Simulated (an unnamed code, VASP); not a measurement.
**One calculation of Cs2CaPtC6N6, two programs**

INCAR

```
PREC     = Accurate       # precision mode
ENCUT    = 520            # plane-wave cutoff, eV
EDIFF    = 1E-6           # SCF threshold, eV
ISMEAR   = 0              # smearing method
SIGMA    = 0.1            # smearing width, eV
LREAL    = Auto         
LASPH    = T              # aspherical terms in the spheres
NELM     = 60             # most SCF steps
ALGO     = Normal         # electronic algorithm
ISIF     = 2              # what is computed and relaxed
LWAVE    = F              # write WAVECAR
LCHARG   = F              # write CHGCAR
GGA      = PE             # functional
NBANDS   = 60             # bands
```

The input KPOINTS:

```
regular mesh
0
Gamma
  4 4 4
```

The input POSCAR:

```
Cs2CaPtC6N6
1.0
    0.0000000000      5.2970000000      5.2970000000
    5.2970000000      0.0000000000      5.2970000000
    5.2970000000      5.2970000000      0.0000000000
Cs Ca Pt C N
2 1 1 6 6
Direct
    0.2500000000      0.2500000000      0.2500000000
    0.7500000000      0.7500000000      0.7500000000
    0.5000000000      0.5000000000      0.5000000000
    0.0000000000      0.0000000000      0.0000000000
    0.8190485200      0.1809514800      0.1809514800
    0.1809514800      0.8190485200      0.1809514800
    0.1809514800      0.1809514800      0.8190485200
    0.1809514800      0.8190485200      0.8190485200
    0.8190485200      0.1809514800      0.8190485200
    0.8190485200      0.8190485200      0.1809514800
    0.7086086500      0.2913913500      0.2913913500
    0.2913913500      0.7086086500      0.2913913500
    0.2913913500      0.2913913500      0.7086086500
    0.2913913500      0.7086086500      0.7086086500
    0.7086086500      0.2913913500      0.7086086500
    0.7086086500      0.7086086500      0.2913913500
```

Input for the unnamed code:

```yaml
crystal:
  lattice:
    - [0.0, 5.297, 5.297]
    - [5.297, 0.0, 5.297]
    - [5.297, 5.297, 0.0]
  atoms:
    - { symbol: Cs, position: [0.25, 0.25, 0.25] }
    - { symbol: Cs, position: [0.75, 0.75, 0.75] }
    - { symbol: Ca, position: [0.5, 0.5, 0.5] }
    - { symbol: Pt, position: [0.0, 0.0, 0.0] }
    - { symbol: C, position: [0.81904852, 0.18095148, 0.18095148] }
    - { symbol: C, position: [0.18095148, 0.81904852, 0.18095148] }
    - { symbol: C, position: [0.18095148, 0.18095148, 0.81904852] }
    - { symbol: C, position: [0.18095148, 0.81904852, 0.81904852] }
    - { symbol: C, position: [0.81904852, 0.18095148, 0.81904852] }
    - { symbol: C, position: [0.81904852, 0.81904852, 0.18095148] }
    - { symbol: "N", position: [0.70860865, 0.29139135, 0.29139135] }
    - { symbol: "N", position: [0.29139135, 0.70860865, 0.29139135] }
    - { symbol: "N", position: [0.29139135, 0.29139135, 0.70860865] }
    - { symbol: "N", position: [0.29139135, 0.70860865, 0.70860865] }
    - { symbol: "N", position: [0.70860865, 0.29139135, 0.70860865] }
    - { symbol: "N", position: [0.70860865, 0.70860865, 0.29139135] }
basis:
  ecutwfc: 420
kpoints:
  mp_grid: { grid: [4, 4, 4] }
hamiltonian:
  xc: pbe
scf:
  occupations: { method: gaussian, width: 0.1 }
  lower_state_search: "off"
output:
  forces: true
  stress: true
  eigenvalues: true
```

Alike in both runs: task single point; functional PBE; k mesh 4 × 4 × 4; occupations gaussian, width 0.1 eV; no spin polarisation.

|  | VASP | unnamed code |
| --- | --- | --- |
| version | VASP 6.6.1 | unnamed code |
| potentials or method | VASP PAW PBE potentials, release 64 (Cs_sv, Ca_sv, Pt, C, N) | scalar-relativistic, plane waves, PAW |
| plane-wave cutoff (eV) | 520 | 420 |
| valence electrons in the cell | 92 | 100 |

VASP gave:

```
gap on the k mesh at the Fermi level (eV) : none
pressure (GPa)                            : 12.6
rms of the force components (eV/Å)        : 0.229
```

Estimate the unnamed code's values.

gap on the k mesh at the Fermi level (eV): none; pressure (GPa): 12.2; rms of the force components (eV/Å): 0.272.

Atom by atom the forces differ by 0.194 eV/Å (rms over components). A gap of «none» marks a metal or a gap that the smearing closes. One of these differences is far larger than is usual between the two programs; its cause wasn't traced. The functional is the same, so the differences come from potentials, cutoffs and numerics. VASP's potentials hold 92 valence electrons a cell and the unnamed code's 100, so a difference there can come from the potentials and not from the codes.

Spin-orbit coupling is off throughout. Noted on VASP's run: the standard files for N, O and F lose accuracy on very short bonds.

Run times:

|  | unnamed code | VASP |
| --- | --- | --- |
| wall time | 7.6 s | not given |
| run on | 1 thread | 1 core |
| processor | Intel Xeon 6975P-C (Granite Rapids) | Intel Xeon Platinum 8259CL (Skylake/Cascade Lake) |
| launch command | `dft run input.yaml --threads 1 --pin off --max-ram 2560MiB --backend cpu --events-out ev --progress --plain --runs-dir out` | `mpirun -np 1 vasp_std > vasp.out` |

Each run was timed once on a shared host, so it is rough. A time includes anything else that the run computed. The unnamed code was a development build. These times show the scale of the cost.
